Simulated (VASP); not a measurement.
# ScGa3N2 (P6/mmm) in VASP: further runs

The runs below take ScGa3N2 through single point, with PBE.

Program: VASP 6.6.1. These are calculated values, not measurements. Logs are shortened: lines on timing, memory, paths and dates and some standing lists are left out, and cuts for length are marked.

## Step 1: The cell of the first run

Symmetry: P6/mmm, No. 191, hexagonal system. The conventional cell has a = 5.559 Å, b = 5.559 Å, c = 5.441 Å, α = 90.00°, β = 90.00°, γ = 120.00°. Within 2.8 Å of Sc (site symmetry 6/mmm) lie 2 N at 2.15 Å and 6 Ga at 2.78 Å. Ga (site symmetry mmm) has 2 Sc at 2.78 Å and 4 Ga at 2.78 Å and 4 N at 3.51 Å within 3.7 Å. Within 1.5 Å of N (site symmetry 6mm) lie 1 N at 1.15 Å.

The cell was generated, and may not be a known phase.

## Step 2: Single point, PBE

The input, INCAR:

```
SYSTEM = ScGa3N2
PREC = Accurate
ENCUT = 600
EDIFF = 1E-6
ISMEAR = 0
SIGMA = 0.15
LREAL = .False.
LASPH = .True.
NELM = 120
ALGO = Normal
ISIF = 2
LWAVE = .False.
LCHARG = .False.
GGA = PE
NBANDS = 39
GGA_COMPAT = .False.
```

The input, KPOINTS:

```
regular mesh
0
Gamma
  3 3 2
  0 0 0
```

The input, POSCAR:

```
ScGa3N2
1.0
    5.5592429705      0.0000000038      0.0000000000
   -2.7796214886      4.8144456364      0.0000000000
    0.0000000000      0.0000000000      5.4409888707
Sc Ga N
1 3 2
Direct
    0.0000000000      0.0000000000      0.5000000000
    0.5000000000      0.0000000000      0.5000000000
    0.0000000000      0.5000000000      0.5000000000
    0.5000000000      0.5000000000      0.5000000000
    0.0000000000      0.0000000000      0.8944337735
    0.0000000000      0.0000000000      0.1055662265
```

Potentials or basis: VASP PAW PBE potentials, release 64 (Sc_sv, Ga_d, N).

The run is started by

```
$ cat potpaw_PBE.64/Sc_sv/POTCAR potpaw_PBE.64/Ga_d/POTCAR potpaw_PBE.64/N/POTCAR > POTCAR
$ mpirun -np 1 vasp_std > vasp.out
```

OUTCAR:

```text
SYSTEM = ScGa3N2
   PREC = Accurate
   ENCUT = 600
   EDIFF = 1E-6
   ISMEAR = 0
   LREAL = .False.
   LASPH = .True.
   NELM = 120
   ISIF = 2
   GGA = PE

 ion  position               nearest neighbor table
   1  0.000  0.000  0.500-   5 2.15   6 2.15   2 2.78   2 2.78   4 2.78   4 2.78   3 2.78   3 2.78

   2  0.500  0.000  0.500-   1 2.78   1 2.78   3 2.78   3 2.78   4 2.78   4 2.78
   3  0.000  0.500  0.500-   4 2.78   4 2.78   2 2.78   2 2.78   1 2.78   1 2.78
   4  0.500  0.500  0.500-   3 2.78   3 2.78   1 2.78   1 2.78   2 2.78   2 2.78
   5  0.000  0.000  0.894-   6 1.15   1 2.15
   6  0.000  0.000  0.106-   5 1.15   1 2.15

  LATTYP: Found a hexagonal cell.
 ALAT       =     5.5592429705
 C/A-ratio  =     0.9787283807

  Lattice vectors:

 A1 = (   5.5592429705,   0.0000000038,   0.0000000000)
 A2 = (  -2.7796214886,   4.8144456364,   0.0000000000)
 A3 = (   0.0000000000,   0.0000000000,   5.4409888707)

Analysis of symmetry for initial positions (statically):
=====================================================================
 Subroutine PRICEL returns:
 Original cell was already a primitive cell.

 Routine SETGRP: Setting up the symmetry group for a
 hexagonal supercell.

 Subroutine GETGRP returns: Found 24 space group operations
 (whereof 24 operations were pure point group operations)
 out of a pool of 24 trial point group operations.

The static configuration has the point symmetry D_6h.

Analysis of symmetry for dynamics (positions and initial velocities):
=====================================================================
 Subroutine PRICEL returns:
 Original cell was already a primitive cell.

 Routine SETGRP: Setting up the symmetry group for a
 hexagonal supercell.

 Subroutine GETGRP returns: Found 24 space group operations
 (whereof 24 operations were pure point group operations)
 out of a pool of 24 trial point group operations.

The dynamic configuration has the point symmetry D_6h.

 Subroutine INISYM returns: Found 24 space group operations
 (whereof 24 operations are pure point group operations),
 and found     1 'primitive' translations

----------------------------------------------------------------------------------------

                                     Primitive cell

  volume of cell :     145.6263

  direct lattice vectors                    reciprocal lattice vectors
     5.559242970  0.000000004  0.000000000     0.179880607  0.103854117  0.000000000
    -2.779621489  4.814445636  0.000000000    -0.000000000  0.207708234  0.000000000
     0.000000000  0.000000000  5.440988871     0.000000000  0.000000000  0.183790120

  length of vectors
     5.559242970  5.559242971  5.440988871     0.207708234  0.207708234  0.183790120

  position of ions in fractional coordinates (direct lattice)
     0.000000000  0.000000000  0.500000000
     0.500000000  1.000000000  0.500000000
     0.000000000  0.500000000  0.500000000
     0.500000000  0.500000000  0.500000000
     0.000000000  0.000000000  0.894433773
     0.000000000  0.000000000  0.105566227

  ion indices of the primitive-cell ions
   primitive index   ion index
                 1           1
                 2           2
                 3           3
                 4           4
                 5           5
                 6           6

----------------------------------------------------------------------------------------

 KPOINTS: regular mesh

Automatic generation of k-mesh.
 Grid dimensions read from file:
 generate k-points for:    3    3    2

 Generating k-lattice:

  Cartesian coordinates                     Fractional coordinates (reciprocal lattice)
     0.059960202  0.034618039  0.000000000     0.333333333  0.000000000  0.000000000
    -0.000000000  0.069236078  0.000000000    -0.000000000  0.333333333  0.000000000
     0.000000000  0.000000000  0.091895060     0.000000000  0.000000000  0.500000000

  Length of vectors
     0.069236078  0.069236078  0.091895060

  Shift w.r.t. Gamma in fractional coordinates (k-lattice)
     0.000000000  0.000000000  0.000000000

 Subroutine IBZKPT returns following result:
 ===========================================

 Found      6 irreducible k-points:

 Following reciprocal coordinates:
            Coordinates               Weight
  0.000000  0.000000  0.000000      1.000000
  0.333333  0.000000  0.000000      6.000000
  0.333333  0.333333  0.000000      2.000000
  0.000000  0.000000  0.500000      1.000000
  0.333333  0.000000  0.500000      6.000000
  0.333333  0.333333  0.500000      2.000000
   k-points           NKPTS =      6   k-points in BZ     NKDIM =      6   number of bands    NBANDS=     39
   number of dos      NEDOS =    301   number of ions     NIONS =      6
   total plane-waves  NPLWV = 110592
   dimension x,y,z NGX =    48 NGY =   48 NGZ =   48
   dimension x,y,z NGXF=    96 NGYF=   96 NGZF=   96
   ions per type =               1   3   2
   NGX,Y,Z   is equivalent  to a cutoff of  14.35, 14.35, 14.67 a.u.
   NGXF,Y,Z  is equivalent  to a cutoff of  28.71, 28.71, 29.33 a.u.
 SYSTEM =  ScGa3N2
   PREC   = accura    normal or accurate (medium, high low for compatibility)
   ISTART =      0    job   : 0-new  1-cont  2-samecut
   ICHARG =      2    charge: 1-file 2-atom 10-const
   ISPIN  =      1    spin polarized calculation?
   LNONCOLLINEAR =      F non collinear calculations
   LSORBIT =      F    spin-orbit coupling
   LASPH  =      T    aspherical Exc in radial PAW
   ENCUT  =  600.0 eV  44.10 Ry    6.64 a.u.  11.10 11.10 10.87*2*pi/ulx,y,z
   NELM   =    120;   NELMIN=  2; NELMDL= -5     # of ELM steps
   EDIFF  = 0.1E-05   stopping-criterion for ELM
   LREAL  =      F    real-space projection
   EDIFFG = 0.1E-04   stopping-criterion for IOM
   NSW    =      0    number of steps for IOM
   IBRION =     -1    ionic relax: 0-MD 1-quasi-New 2-CG
   NFREE  =      0    steps in history (QN), initial steepest desc. (CG)
   ISIF   =      2    stress and relaxation
   ISYM   =      2    0-nonsym 1-usesym 2-fastsym
   POTIM  = 0.5000    time-step for ionic-motion
   TEBEG  =    0.0;   TEEND  =   0.0 temperature during run
   PSTRESS=    0.0 pullay stress
   NELECT =      60.0000    total number of electrons
   NUPDOWN=      -1.0000    fix difference up-down
   EMIN   =  10.00;   EMAX   =-10.00  energy-range for DOS
   EFERMI =   0.00;   METHOD = LEGACY
   ISMEAR =     0;   SIGMA  =   0.15  broadening in eV -4-tet -1-fermi 0-gaus
   EFERMI_NEDOS =   21; number of points for ismear=-14 and -15
   IALGO  =     38    algorithm
   IMIX   =      4    mixing-type and parameters
     AMIX     =   0.40;   BMIX     =  1.00
     AMIX_MAG =   1.60;   BMIX_MAG =  1.00
  volume/ion in A,a.u.               =      24.27       163.79
  Fermi-wavevector in a.u.,A,eV,Ry     =   1.218181  2.302029 20.190584  1.483966
  Thomas-Fermi vector in A             =   2.353477
   LORBIT       =      0    0 simple, 1 ext, 2 COOP (PROOUT), +10 PAW based schemes
   GGA     = PE    functional components
   LHFCALC =     F    Hartree Fock is set to
   AEXX    =    0.0000 exact exchange contribution
   IVDW    =     0    specifies the selected vdW correction
   LEPSILON=     F    determine dielectric tensor
   LRPA    =     F    only Hartree local field effects (RPA)
 non-spin polarized calculation
 Gauss-broadening in eV      SIGMA  =   0.15
  energy-cutoff  :      600.00
  volume of cell :      145.63
 maximum number of plane-waves:      4884
 NGX is ok and might be reduce to    48

 number of electron      60.0000006 magnetization

 Free energy of the ion-electron system (eV)
  ---------------------------------------------------
  ext. energy  EPLUGINS =         0.00000000
  ---------------------------------------------------
  free energy    TOTEN  =       -31.77364967 eV

  energy without entropy =      -31.69519958  energy(sigma->0) =      -31.73442462

 E-fermi :   1.7443     XC(G=0):  -8.2816

 val. band max:        1.6870338575   @ k =   0.3333   0.0000   0.0000
 cond. band min:       1.8419988637   @ k =   0.3333   0.0000   0.0000
 fundamental gap:      0.1549650062
 Fermi energy:         1.7442706797

 k-point     1 :       0.0000    0.0000    0.0000
  band No.  band energies     occupation
      1     -46.9129      2.00000
      2     -25.7160      2.00000
      3     -25.6068      2.00000
      4     -25.6068      2.00000
      5     -21.0570      2.00000
      6     -13.2141      2.00000
[... 31 lines left out ...]
     38       5.8824      0.00000
     39       5.8824      0.00000

 k-point     2 :       0.3333    0.0000    0.0000
  band No.  band energies     occupation
      1     -46.9129      2.00000
      2     -25.7161      2.00000
      3     -25.6111      2.00000
      4     -25.6083      2.00000
      5     -21.0566      2.00000
      6     -13.1505      2.00000
[... 31 lines left out ...]
     38       6.2131      0.00000
     39       6.4896      0.00000

 k-point     3 :       0.3333    0.3333    0.0000
  band No.  band energies     occupation
      1     -46.9128      2.00000
      2     -25.7161      2.00000
      3     -25.6112      2.00000
      4     -25.6112      2.00000
      5     -21.0563      2.00000
      6     -13.0507      2.00000
[... 31 lines left out ...]
     38       6.4973      0.00000
     39       6.4974      0.00000

 k-point     4 :       0.0000    0.0000    0.5000
  band No.  band energies     occupation
      1     -46.9129      2.00000
      2     -25.7344      2.00000
      3     -25.6066      2.00000
      4     -25.6066      2.00000
      5     -20.9945      2.00000
      6     -13.2141      2.00000
[... 31 lines left out ...]
     38       5.4468      0.00000
     39       5.6752      0.00000

 k-point     5 :       0.3333    0.0000    0.5000
  band No.  band energies     occupation
      1     -46.9128      2.00000
      2     -25.7345      2.00000
      3     -25.6110      2.00000
      4     -25.6081      2.00000
      5     -20.9942      2.00000
      6     -13.1504      2.00000
[... 31 lines left out ...]
     38       5.7096      0.00000
     39       5.9930      0.00000

 k-point     6 :       0.3333    0.3333    0.5000
  band No.  band energies     occupation
      1     -46.9128      2.00000
      2     -25.7345      2.00000
      3     -25.6110      2.00000
      4     -25.6110      2.00000
      5     -20.9940      2.00000
      6     -13.0504      2.00000
[... 31 lines left out ...]
     38       5.4330      0.00000
     39       5.4330      0.00000

------------------------ aborting loop because EDIFF is reached ----------------------------------------

  FORCE on cell =-STRESS in cart. coord.  units (eV):
  Direction    XX          YY          ZZ          XY          YZ          ZX
  --------------------------------------------------------------------------------------
  -------------------------------------------------------------------------------------
  Total        0.4454804      0.4454804      1.5340766     -0.0000000      0.0000000      0.0000000
  in kB        4.9011661      4.9011661     16.8778779     -0.0000000      0.0000000      0.0000000
  external PRESSURE =       8.8934034 kB  Pullay stress =       0.0000000 kB

 VOLUME and BASIS-vectors are now :
 -----------------------------------------------------------------------------
  energy-cutoff  :      600.00
  volume of cell :      145.63
      direct lattice vectors                 reciprocal lattice vectors
     5.559242970  0.000000004  0.000000000     0.179880607  0.103854117  0.000000000
    -2.779621489  4.814445636  0.000000000    -0.000000000  0.207708234  0.000000000
     0.000000000  0.000000000  5.440988871     0.000000000  0.000000000  0.183790120

 POSITION                                       TOTAL-FORCE (eV/Angst)
 -----------------------------------------------------------------------------------
      0.00000      0.00000      2.72049         0.000000      0.000000      0.000000
      2.77962      0.00000      2.72049         0.000000      0.000000      0.000000
     -1.38981      2.40722      2.72049         0.000000      0.000000      0.000000
      1.38981      2.40722      2.72049         0.000000      0.000000      0.000000
      0.00000      0.00000      4.86660         0.000000     -0.000000     -0.749778
      0.00000      0.00000      0.57438        -0.000000      0.000000      0.749778
 -----------------------------------------------------------------------------------
    total drift:                                0.000000     -0.000000     -0.000000

  FREE ENERGIE OF THE ION-ELECTRON SYSTEM (eV)
  ---------------------------------------------------
  free  energy   TOTEN  =       -31.7736496686 eV

  energy  without entropy=      -31.6951995761  energy(sigma->0) =      -31.73442462
```

Run time: 84 s. Hardware: 1 thread of Intel Xeon (Emerald Rapids), shared host; peak memory 0.34 GiB.

What came out:

```
Free energy            : -31.7736 eV
Pressure               : 0.9 GPa
Largest force          : 0.750 eV/Å
Band gap on the k mesh : zero (bands 30 and 31 overlap by 1.14 eV)
```

Forces in eV/Å, atoms in the order of the input:
```
Sc   0.000  0.000  0.000
Ga   0.000  0.000  0.000
Ga   0.000  0.000  0.000
Ga   0.000  0.000  0.000
N    0.000  0.000 -0.750
N    0.000  0.000  0.750
```

Levels at points of the mesh, in eV from the Fermi level:
```
           k point  band 28  band 29  band 30  band 31  band 32  band 33
(0.00, 0.00, 0.00)    -2.43    -0.49    -0.49    -0.22     0.11     0.11
(0.00, 0.00, 0.50)    -2.39    -1.03    -1.03    -0.89     2.42     2.42
```

Caveat: the k points lie up to 0.58 Å⁻¹ apart, too coarse for converged energies and pressures of a metal; the standard files for N, O and F lose accuracy on very short bonds.

## Step 3: Single point, PBE

This run uses another cell than the first one, of 26.38 Å³/atom.

The input, INCAR:

```
SYSTEM = ScGa3N2
ALGO = Normal ; EDIFF = 1E-6
ENCUT = 600 ; GGA = PE
GGA_COMPAT = .False. ; ISIF = 2
ISMEAR = 0 ; LASPH = .True.
LCHARG = .True. ; LELF = .True.
LREAL = .False. ; LVHAR = .True.
LWAVE = .False. ; NBANDS = 39
NELM = 120 ; PREC = Accurate
SIGMA = 0.15
```

The input, KPOINTS:

```
k-points
0
Gamma
  3 3 2
  0 0 0
```

The input, POSCAR:

```
ScGa3N2
1.0
    4.9449319930      0.0000000035      0.0000000000
   -2.4724659995      4.2824367242      0.0000000000
    0.0000000000      0.0000000000      7.4733126128
Sc Ga N
1 3 2
Direct
    0.0000000000      0.0000000000      0.0000000000
    0.3333333333      0.6666666667      0.5000000000
    0.6666666667      0.3333333333      0.5000000000
    0.0000000000      0.0000000000      0.5000000000
    0.0000000000      0.0000000000      0.7422744774
    0.0000000000      0.0000000000      0.2577255226
```

Potentials or basis: VASP PAW PBE potentials, release 64 (Sc_sv, Ga_d, N).

The run is started by

```
$ cat potpaw_PBE.64/Sc_sv/POTCAR potpaw_PBE.64/Ga_d/POTCAR potpaw_PBE.64/N/POTCAR > POTCAR
$ mpirun -np 1 vasp_std > vasp.out
```

Wall time 1.8 min (1 thread of Intel Xeon (Emerald Rapids), shared host); peak memory 0.31 GiB.

It converged, with:

```
Free energy            : -28.3863 eV
Pressure               : 0.3 GPa
Largest force          : 0.183 eV/Å
Band gap on the k mesh : zero (bands 30 and 31 overlap by 0.23 eV)
```

Forces in eV/Å, atoms in the order of the input:
```
Sc   0.000  0.000  0.000
Ga   0.000  0.000  0.000
Ga   0.000  0.000  0.000
Ga   0.000  0.000  0.000
N    0.000  0.000 -0.183
N    0.000  0.000  0.183
```

Stress tensor (GPa, compression positive):
```
0.10 0.00 0.00
0.00 0.10 0.00
0.00 0.00 0.57
```

Levels at points of the mesh, in eV from the Fermi level:
```csv
k point,band 26,band 27,band 28,band 29,band 30,band 31,band 32,band 33,band 34,band 35
"(0.00, 0.00, 0.00)",-2.39,-2.04,-2.04,-1.53,-0.75,-0.13,-0.13,-0.05,1.20,1.20
"(0.00, 0.00, 0.50)",-2.90,-1.52,-1.32,-1.30,-1.30,-0.10,-0.10,0.94,0.94,1.07
```

Caveat: the k points lie up to 0.49 Å⁻¹ apart.

The gap in the log of VASP goes by the Fermi energy; the results here count the filled bands.